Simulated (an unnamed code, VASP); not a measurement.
# Al3GaN4: VASP beside the unnamed code

INCAR

```
PREC = Accurate
ENCUT = 520
EDIFF = 1E-6
ISMEAR = 0
SIGMA = 0.01
LREAL = F
LASPH = T
NELM = 80
ALGO = Normal
ISIF = 2
LWAVE = F
LCHARG = T
GGA = PE
LELF = T
LVHAR = T
NBANDS = 31
```

KPOINTS

```
Automatic mesh
0
Gamma
  8 8 4
```

Contents of POSCAR:

```
Al3GaN4
1.0
    3.1148907773      0.0000000000      0.0000000000
    0.0000000000      3.1148907773      0.0000000000
    0.0000000000      0.0000000000      8.7888693569
Al N Ga
3 4 1
Direct
    0.0000000000      0.0000000000      0.7537727936
    0.5000000000      0.5000000000      0.0000000000
    0.0000000000      0.0000000000      0.2462272064
    0.0000000000      0.5000000000      0.8767730948
    0.5000000000      0.0000000000      0.1232269052
    0.0000000000      0.5000000000      0.3677958638
    0.5000000000      0.0000000000      0.6322041362
    0.5000000000      0.5000000000      0.5000000000
```

Input for the unnamed code:

```yaml
crystal:
  lattice:
    - [3.1148907773, 0.0, 0.0]
    - [0.0, 3.1148907773, 0.0]
    - [0.0, 0.0, 8.7888693569]
  atoms:
    - { symbol: Al, position: [0.0, 0.0, 0.7537727936] }
    - { symbol: "N", position: [0.0, 0.5, 0.8767730948] }
    - { symbol: Al, position: [0.5, 0.5, 0.0] }
    - { symbol: "N", position: [0.5, 0.0, 0.1232269052] }
    - { symbol: Al, position: [0.0, 0.0, 0.2462272064] }
    - { symbol: "N", position: [0.0, 0.5, 0.3677958638] }
    - { symbol: Ga, position: [0.5, 0.5, 0.5] }
    - { symbol: "N", position: [0.5, 0.0, 0.6322041362] }
kpoints:
  mp_grid: { grid: [8, 8, 4] }
  band_path:
    path:
      - [0.0, 0.0, 0.0]
      - [0.0, 0.5, 0.0]
      - [0.5, 0.5, 0.0]
      - [0.0, 0.0, 0.5]
      - [0.0, 0.5, 0.5]
      - [0.5, 0.5, 0.5]
      - [0.0, 0.0, 0.05]
    npoints: 1
hamiltonian:
  xc: pbe
scf:
  occupations: { method: fixed }
  n_extra_bands: 6
output:
  forces: true
  stress: true
  eigenvalues: true
```

Alike in both runs: task single point; functional PBE; k mesh 8 × 8 × 4; no spin polarisation.

|  | VASP | unnamed code |
| --- | --- | --- |
| version | VASP 6.6.1 | unnamed code |
| potentials or method | VASP PAW PBE potentials, release 64 (Al, N, Ga_d) | plane waves, PAW |
| plane-wave cutoff (eV) | 520 | 420 |
| occupations | gaussian, width 0.01 eV | fixed |
| valence electrons in the cell | 42 | 42 |

VASP gave:

- gap on the k mesh at the Fermi level (eV): 3.26
- pressure (GPa): 4.8
- rms of the force components (eV/Å): 0.032

**Question.** Which values does the unnamed code return?

**Answer.** gap on the k mesh at the Fermi level (eV): 3.26; pressure (GPa): 5.0; rms of the force components (eV/Å): 0.026.

Cost of the runs:

- unnamed code: 4.8 s of wall time on 2 threads of an Arm Neoverse V2, started by `dft run input.yaml --threads 2 --pin off --max-ram 3686MiB --backend cpu --events-out ev --progress --plain --runs-dir out`.

Each run was timed once on a shared host, so it is rough. A time includes anything else that the run computed. The unnamed code was a development build.
